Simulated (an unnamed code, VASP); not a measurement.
One calculation of Ga, two programs

```xyz
4
Lattice="4.2236 0.0000 0.0000 0.0000 4.2236 0.0000 0.0000 0.0000 4.2236" Properties=species:S:1:pos:R:3 pbc="T T T"
Ga    3.6956    0.5279    2.6397
Ga    1.5838    1.5838    1.5838
Ga    0.5279    2.6397    3.6956
Ga    2.6397    3.6956    0.5279
```

Alike in both runs: task single point; functional PBE; k mesh 4 × 4 × 4; occupations gaussian, width 0.1 eV; no spin polarisation.

|  | VASP | unnamed code |
| --- | --- | --- |
| version | VASP 6.6.1 | unnamed code |
| potentials or method | VASP PAW PBE potentials, release 64 (Ga_d) | scalar-relativistic, plane waves, PAW |
| plane-wave cutoff (eV) | 520 | 420 |
| valence electrons in the cell | 52 | 52 |

VASP gave:

```
gap on the k mesh at the Fermi level (eV) : none
pressure (GPa)                            : 6.4
```

Which values does the unnamed code return?

gap on the k mesh at the Fermi level (eV): none; pressure (GPa): 6.2.

A gap of «none» marks a metal or a gap that the smearing closes. The functional is the same, so the differences come from potentials, cutoffs and numerics.

The k mesh is coarse, so the values compare programs but aren't converged.

Time and hardware:

- unnamed code: 1.4 s of wall time on 1 thread of an Arm Neoverse V2, started by `dft run input.yaml --threads 1 --pin off --max-ram 2560MiB --backend cpu --events-out ev --progress --plain --runs-dir out`.

Each run was timed once on a host shared with other jobs, which can slow it. A run may also have computed things that aren't shown. The unnamed code was a development build. These times show the scale of the cost.
